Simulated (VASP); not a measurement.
Input of a VASP 6.6.1 run:

Contents of POSCAR:

```
AcAs
1.0
    0.0000000000      3.2212378755      3.2212378755
    3.2212378755      0.0000000000      3.2212378755
    3.2212378755      3.2212378755      0.0000000000
Ac As
1 1
Direct
    0.5000000000      0.5000000000      0.5000000000
    0.0000000000      0.0000000000      0.0000000000
```

Contents of INCAR.step1:

```
SYSTEM = AcAs
PREC = Accurate
ENCUT = 520
ISMEAR = 0
SIGMA = 0.05
LREAL = .False.
LASPH = .True.
NELM = 100
NBANDS = 15
GGA = PE
ALGO = Normal
EDIFF = 1E-4
LWAVE = .True.
LCHARG = .False.
```

Contents of INCAR.step2:

```
SYSTEM = AcAs
PREC = Accurate
ENCUT = 520
EDIFF = 1E-6
ISMEAR = 0
SIGMA = 0.05
LREAL = .False.
LASPH = .True.
NELM = 100
ALGO = Normal
ISIF = 2
LWAVE = .False.
LCHARG = .False.
METAGGA = R2SCAN
LMIXTAU = .True.
NBANDS = 15
ISTART = 1
```

Contents of KPOINTS:

```
Automatic mesh
0
Gamma
  10 10 10
  0 0 0
```

Potentials or basis: VASP PAW PBE potentials, release 64 (Ac, As).

The run is started by

```sh
$ cat potpaw_PBE.64/Ac/POTCAR potpaw_PBE.64/As/POTCAR > POTCAR
$ cp INCAR.step1 INCAR
$ mpirun -np 1 vasp_std > vasp.out
$ cp INCAR.step2 INCAR
$ mpirun -np 1 vasp_std > vasp.out
```

Problem. What does it give for the band gap on the k mesh?

Solution. 0.34 eV (least direct gap 0.56 eV).

Problem. Predict the pressure.

Solution. -0.1 GPa.

Caveat: the PAW data sets were made with another functional, which shifts forces and pressure a little; spin-orbit coupling is left out, which moves the levels of the heavy elements. A k mesh can miss the band edges.

Time and hardware: the r2SCAN single point behind this (2 atoms in its input) took 3 min on one MPI rank of AMD EPYC 9R45 (Zen 5). The host was shared, so the time is rough.
